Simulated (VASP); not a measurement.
TbS:

```
Tb S
1.0
     0.00000    2.75800    2.75800
     2.75800    0.00000    2.75800
     2.75800    2.75800    0.00000
Tb S
1 1
Direct
  0.50000 0.50000 0.50000
  0.00000 0.00000 0.00000
```

Base run:

| Item | Value |
| --- | --- |
| Program | VASP 6.6.1 |
| Functional | LDA |
| Potentials or basis | VASP PAW PBE potentials, release 64 (Tb, S) |
| Cutoff | 600 eV |
| k mesh | 6 × 6 × 6 |
| Occupations | gaussian, width 0.05 eV |
| Spin | collinear spin, ferromagnetic start |
| Starting moments | [3.0, 0.0] μB |
| Fixed moment | 3 μB |
| Hubbard terms | Tb f U = 2.0 eV, J = 0.7 eV |

Its results: pressure 0.8 GPa; net moment 3.00 μB per cell; site moments Tb +2.85; S -0.02 μB.

Problem. The run is repeated on the same cell with these changes: fixed moment from 3 μB to none; moments at the start from [3.0, 0.0] to [6.0, 0.0]. What comes out?

Solution. Pressure -3.2 GPa; net moment 5.66 μB per cell; site moments Tb +5.58; S -0.01 μB.

Caveats: the magnetic or orbital state may not be the lowest; the PAW data sets were made with another functional, which shifts forces and pressure a little; the total moment is fixed, so each spin has its own Fermi level and the state may be an excited one (at least some runs); the cell stands under tension (at least some runs).

Timing: of two timed runs behind this (LDA+U single point; inputs of 2 atoms), the shorter needed 63 s of wall time and the longer 1.7 min, on one MPI rank of Intel Xeon (Emerald Rapids) or Intel Xeon 8481C. Launch command: `mpirun -np 1 vasp_std > vasp.out`. The hosts were shared with other jobs, which can slow a run.
